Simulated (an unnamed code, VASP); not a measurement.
# One calculation of BeS, two programs

INCAR

```
PREC = Accurate ; ENCUT = 520
EDIFF = 1E-7 ; ISMEAR = 0
SIGMA = 0.1 ; LREAL = False
LASPH = True ; NELM = 60
ALGO = Normal ; ISIF = 2
LWAVE = False ; LCHARG = True
GGA = PE ; LELF = True
LVHAR = True ; NBANDS = 16
```

Contents of KPOINTS:

```
Automatic mesh
0
Gamma
  6 6 6
```

POSCAR

```
BeS
1.0
    0.0000000000      2.4381650070      2.4381650070
    2.4381650070      2.4381650070      0.0000000000
   -2.4381650070      4.8763300140     -2.4381650070
Be S
2 2
Direct
    0.1250000000      0.1250000000      0.6250000000
    0.6250000000      0.6250000000      0.1250000000
    0.0000000000      0.0000000000      0.0000000000
    0.5000000000      0.5000000000      0.5000000000
```

Input for the unnamed code:

```yaml
crystal:
  lattice:
    - [0.0, 2.438165007, 2.438165007]
    - [2.438165007, 2.438165007, 0.0]
    - [-2.438165007, 4.876330014, -2.438165007]
  atoms:
    - { symbol: Be, position: [0.125, 0.125, 0.625] }
    - { symbol: Be, position: [0.625, 0.625, 0.125] }
    - { symbol: S, position: [0.0, 0.0, 0.0] }
    - { symbol: S, position: [0.5, 0.5, 0.5] }
basis:
  ecutwfc: 420
kpoints:
  mp_grid: { grid: [6, 6, 6] }
hamiltonian:
  xc: pbe
scf:
  occupations: { method: gaussian, width: 0.1 }
  lower_state_search: "off"
output:
  forces: true
  stress: true
  eigenvalues: true
```

Alike in both runs: task single point; functional PBE; k mesh 6 × 6 × 6; occupations gaussian, width 0.1 eV; no spin polarisation.

|  | VASP | unnamed code |
| --- | --- | --- |
| version | VASP 6.6.1 | unnamed code |
| potentials or method | VASP PAW PBE potentials, release 64 (Be, S), cutoff 520 eV | scalar-relativistic, plane waves, PAW |
| valence electrons in the cell | 16 | 16 |

|  | VASP | unnamed code | unnamed code less VASP |
| --- | --- | --- | --- |
| gap on the k mesh at the Fermi level (eV) | 3.15 | 3.15 | -0.001 |
| least direct gap on the mesh (eV) | 4.16 | 4.16 | -0.001 |
| pressure (GPa) | 0.0 | 0.0 | -0.01 |

With one functional, cell and mesh, what is left measures potentials, basis and numerics.

Time and hardware:

- unnamed code: 2.2 s of wall time on 1 thread of an Arm Neoverse V1, started by `dft run input.yaml --threads 1 --pin off --max-ram 2560MiB --backend cpu --events-out ev --progress --plain --runs-dir out`.

Each time is that of a single run on a host shared with other jobs, which can slow it. A time includes anything else that the run computed. The unnamed code was a development build.
